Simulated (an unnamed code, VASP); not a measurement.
## Ti3Pt in VASP and in the unnamed code

```xyz
8
Lattice="4.9909 0.0000 0.0000 0.0000 4.9909 0.0000 0.0000 0.0000 4.9909" Properties=species:S:1:pos:R:3 pbc="T T T"
Ti    1.2477    0.0000    2.4955
Ti    2.4955    3.7432    0.0000
Ti    3.7432    0.0000    2.4955
Ti    2.4955    1.2477    0.0000
Ti    0.0000    2.4955    3.7432
Ti    0.0000    2.4955    1.2477
Pt    0.0000    0.0000    0.0000
Pt    2.4955    2.4955    2.4955
```

Alike in both runs: functional r2SCAN; k mesh 7 × 7 × 7; occupations fermi-dirac, width 0.1 eV; no spin polarisation.

The unnamed code relaxed the structure, and its values are those at the end. VASP's run is a single point on that final structure, the one shown.

```csv
,VASP,unnamed code
version,VASP 6.6.1,unnamed code
potentials or method,"VASP PAW PBE potentials, release 64 (Ti_sv, Pt)",PAW plane waves
plane-wave cutoff (eV),520,500
valence electrons in the cell,92,108
```

The unnamed code gave:

```
pressure (GPa) : 3.5
```

Task: What did VASP give for the same quantities?

Result: Pressure (GPa): 4.0.

VASP's potentials were made for PBE, not for r2SCAN. VASP's potentials hold 92 valence electrons a cell and the unnamed code's 108, so a difference there can come from the potentials and not from the codes. The unnamed code's warnings: stress scf threshold loose.

Neither program's run includes spin-orbit coupling.

How long it took:

- unnamed code: 38 s of wall time on 2 threads of an Arm Neoverse V2, started by `dft run input.yaml --threads 2 --pin off --max-ram 5632MiB --backend cpu --events-out ev --progress --plain --runs-dir out`.

Each time is that of a single run on a shared host, so it is rough. The unnamed code's time covers its whole relaxation. The unnamed code was a development build.
